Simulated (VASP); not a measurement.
Set up this calculation in VASP 6.6.1, as the native input.

* Task: single point
* Functional: PBE
* Potentials or basis: VASP PAW PBE potentials, release 64 (Co, Si)
* Cutoff: 600 eV
* k mesh: 6 × 6 × 6
* Occupations: gaussian, width 0.1 eV
* Spin: no spin polarisation
* Dipole correction: no
* Further INCAR settings: ALGO = Normal; EDIFF = 1e-06; NBANDS = 36

The structure of CoSi lies in POSCAR:

```
CoSi
1.0
    4.4380000000      0.0000000000      0.0000000000
    0.0000000000      4.4380000000      0.0000000000
    0.0000000000      0.0000000000      4.4380000000
Co Si
4 4
Direct
    0.1400000000      0.1400000000      0.1400000000
    0.3600000000      0.8600000000      0.6400000000
    0.6400000000      0.3600000000      0.8600000000
    0.8600000000      0.6400000000      0.3600000000
    0.8430000000      0.8430000000      0.8430000000
    0.6570000000      0.1570000000      0.3430000000
    0.3430000000      0.6570000000      0.1570000000
    0.1570000000      0.3430000000      0.6570000000
```

One way to write it, as run:

INCAR

```
SYSTEM = CoSi
ALGO = Normal ; EDIFF = 1E-6
ENCUT = 600 ; GGA = PE
GGA_COMPAT = .False. ; ISIF = 2
ISMEAR = 0 ; LASPH = .True.
LCHARG = .False. ; LREAL = .False.
LWAVE = .False. ; NBANDS = 36
NELM = 120 ; PREC = Accurate
SIGMA = 0.1
```

KPOINTS

```
k-points
0
Gamma
  6 6 6
  0 0 0
```

Potentials or basis: VASP PAW PBE potentials, release 64 (Co, Si).

Launch:

```console
$ cat potpaw_PBE.64/Co/POTCAR potpaw_PBE.64/Si/POTCAR > POTCAR
$ mpirun -np 1 vasp_std > vasp.out
```

Results of the run:

- Pressure: -0.4 GPa
- Largest force: 0.271 eV/Å
- Band gap on the k mesh: zero (bands 26 and 27 overlap by 0.20 eV)

It took 2.3 min on 1 thread of Intel(R) Xeon(R) Processor (Emerald Rapids), with other jobs on the host, peak memory 0.24 GiB.
